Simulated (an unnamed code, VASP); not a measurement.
This is a calculation of ZrO2 for VASP 6.6.1.

The input INCAR:

```
  ALGO = Normal
  EDIFF = 1E-6
  ENCUT = 600
  GGA = PE
  GGA_COMPAT = False
  ISIF = 2
  ISMEAR = -1
  LASPH = True
  LCHARG = False
  LREAL = False
  LWAVE = False
  NBANDS = 60
  NELM = 120
  PREC = Accurate
  SIGMA = 0.05
```

The input KPOINTS:

```
k-points
0
Gamma
  2 2 2
```

The input POSCAR:

```
ZrO2
1.0
    5.1487000000      0.0000000000      0.0000000000
    0.0000000000      5.2023000000      0.0000000000
   -0.8477618041      0.0000000000      5.2551587544
Zr O
4 8
Direct
    0.2762000000      0.4603000000      0.7090000000
    0.7238000000      0.9603000000      0.7910000000
    0.7238000000      0.5397000000      0.2910000000
    0.2762000000      0.0397000000      0.2090000000
    0.0694000000      0.1685000000      0.8463000000
    0.9306000000      0.6685000000      0.6537000000
    0.9306000000      0.8315000000      0.1537000000
    0.0694000000      0.3315000000      0.3463000000
    0.4490000000      0.7441000000      0.9792000000
    0.5510000000      0.2441000000      0.5208000000
    0.5510000000      0.2559000000      0.0208000000
    0.4490000000      0.7559000000      0.4792000000
```

Potentials or basis: VASP PAW PBE potentials, release 64 (Zr_sv, O).

Run with:

```bash
$ cat potpaw_PBE.64/Zr_sv/POTCAR potpaw_PBE.64/O/POTCAR > POTCAR
$ mpirun -np 1 vasp_std > vasp.out
```

Problem. Translate it to the unnamed code. Potentials there: unnamed-code PAW.

Solution. As run (the cutoff follows the program's own potentials):

The input input.yaml:

```yaml
crystal:
  lattice:
    - [5.1487, 0.0, 0.0]
    - [0.0, 5.2023, 0.0]
    - [-0.8477618041, 0.0, 5.2551587544]
  atoms:
    - { symbol: Zr, position: [0.2762, 0.4603, 0.709] }
    - { symbol: Zr, position: [0.7238, 0.9603, 0.791] }
    - { symbol: Zr, position: [0.7238, 0.5397, 0.291] }
    - { symbol: Zr, position: [0.2762, 0.0397, 0.209] }
    - { symbol: O, position: [0.0694, 0.1685, 0.8463] }
    - { symbol: O, position: [0.9306, 0.6685, 0.6537] }
    - { symbol: O, position: [0.9306, 0.8315, 0.1537] }
    - { symbol: O, position: [0.0694, 0.3315, 0.3463] }
    - { symbol: O, position: [0.449, 0.7441, 0.9792] }
    - { symbol: O, position: [0.551, 0.2441, 0.5208] }
    - { symbol: O, position: [0.551, 0.2559, 0.0208] }
    - { symbol: O, position: [0.449, 0.7559, 0.4792] }
hamiltonian:
  xc: pbe
  pseudopotentials: { kind: paw }
kpoints:
  mp_grid: { grid: [2, 2, 2] }
scf:
  occupations: { method: fermi_dirac, width: 0.05 }
output:
  forces: true
  stress: true
  eigenvalues: true
```

Potentials or basis: unnamed-code PAW.

Command:

```console
$ dft run input.yaml --threads 2 --pin off --max-ram 5120MiB --backend cpu --events-out ev --progress --plain --runs-dir out
```

Both were run:

|  | VASP | unnamed code | unnamed code less VASP |
| --- | --- | --- | --- |
| gap on the k mesh at the Fermi level (eV) | 3.66 | 3.67 | +0.005 |
| least direct gap on the mesh (eV) | 3.74 | 3.74 | +0.005 |
| pressure (GPa) | 5.1 | 5.0 | -0.11 |
| traceless stress, the component that is largest in VASP (GPa) | -0.38 | -0.41 | -0.034 |
| rms of the force components (eV/Å) | 0.070 | 0.070 | +0.0003 |

Atom by atom the forces differ by 0.007 eV/Å (rms over components).

The k mesh is coarse, so the values compare programs but aren't converged.

Run times:

- unnamed code: 2 s of wall time on 2 threads of an Arm Neoverse V1, started by `dft run input.yaml --threads 2 --pin off --max-ram 5120MiB --backend cpu --events-out ev --progress --plain --runs-dir out`.

Each time is that of a single run on a host shared with other jobs, which can slow it. A time includes anything else that the run computed. The unnamed code was a development build. These times show the scale of the cost.
